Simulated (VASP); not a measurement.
Wanted: the native input for a VASP 6.6.1 run.

| Item | Value |
| --- | --- |
| Task | single point |
| Functional | HSE06 |
| Potentials or basis | VASP PAW PBE potentials, release 64 (Pb_d, Cs_sv, Cl) |
| Cutoff | 400 eV |
| k mesh | 2 × 2 × 2 |
| Occupations | gaussian, width 0.01 eV |
| Spin | no spin polarisation |
| Dipole correction | no |
| Grid for exact exchange (PRECFOCK) | Normal |
| Further INCAR settings | ALGO = Normal; EDIFF = 1e-06; NBANDS = 30 |
| Share of exact exchange | 0.25 |
| Screening parameter | 0.2079 1/Å |

The system is CsPbCl3.

```
CELL_PARAMETERS angstrom
5.60500 0.00000 0.00000
0.00000 5.60500 0.00000
0.00000 0.00000 5.60500
ATOMIC_POSITIONS crystal
Pb 0.50000 0.50000 0.50000
Cs 0.00000 0.00000 0.00000
Cl 0.50000 0.00000 0.50000
Cl 0.00000 0.50000 0.50000
Cl 0.50000 0.50000 0.00000
```

One way to write it, as run:

POSCAR

```
CsPbCl3
1.0
    5.6050000000      0.0000000000      0.0000000000
    0.0000000000      5.6050000000      0.0000000000
    0.0000000000      0.0000000000      5.6050000000
Pb Cs Cl
1 1 3
Direct
    0.5000000000      0.5000000000      0.5000000000
    0.0000000000      0.0000000000      0.0000000000
    0.5000000000      0.0000000000      0.5000000000
    0.0000000000      0.5000000000      0.5000000000
    0.5000000000      0.5000000000      0.0000000000
```

INCAR.step1

```
PREC = Accurate
ENCUT = 400
EDIFF = 1E-5
ISMEAR = 0
SIGMA = 0.01
LREAL = F
LASPH = T
NELM = 120
ALGO = Normal
ISIF = 2
LWAVE = T
LCHARG = F
NBANDS = 30
GGA = PE
GGA_COMPAT = F
```

INCAR.step2

```
PREC = Accurate
ENCUT = 400
EDIFF = 1E-6
ISMEAR = 0
SIGMA = 0.01
LREAL = F
LASPH = T
NELM = 120
ALGO = Normal
ISIF = 2
LWAVE = F
LCHARG = F
GGA = PE
LHFCALC = T
HFSCREEN = 0.2079
PRECFOCK = Normal
NBANDS = 30
ISTART = 1
GGA_COMPAT = F
```

KPOINTS

```
Automatic mesh
0
Gamma
  2 2 2
```

Potentials or basis: VASP PAW PBE potentials, release 64 (Pb_d, Cs_sv, Cl).

Command:

```bash
$ cat potpaw_PBE.64/Pb_d/POTCAR potpaw_PBE.64/Cs_sv/POTCAR potpaw_PBE.64/Cl/POTCAR > POTCAR
$ cp INCAR.step1 INCAR
$ mpirun -np 1 vasp_std > vasp.out
$ cp INCAR.step2 INCAR
$ mpirun -np 1 vasp_std > vasp.out
```

Results of the run:

```json
{
  "Pressure": "2.5 GPa",
  "Band gap on the k mesh": "2.69 eV"
}
```

Caveat: the k points lie up to 0.56 Å⁻¹ apart; the PAW data sets were made with another functional, which shifts forces and pressure a little; spin-orbit coupling is left out, which moves the levels of the heavy elements.

Wall time 3.8 min on 1 thread of Intel Xeon 8481C, on a shared host, peak memory 0.36 GiB.
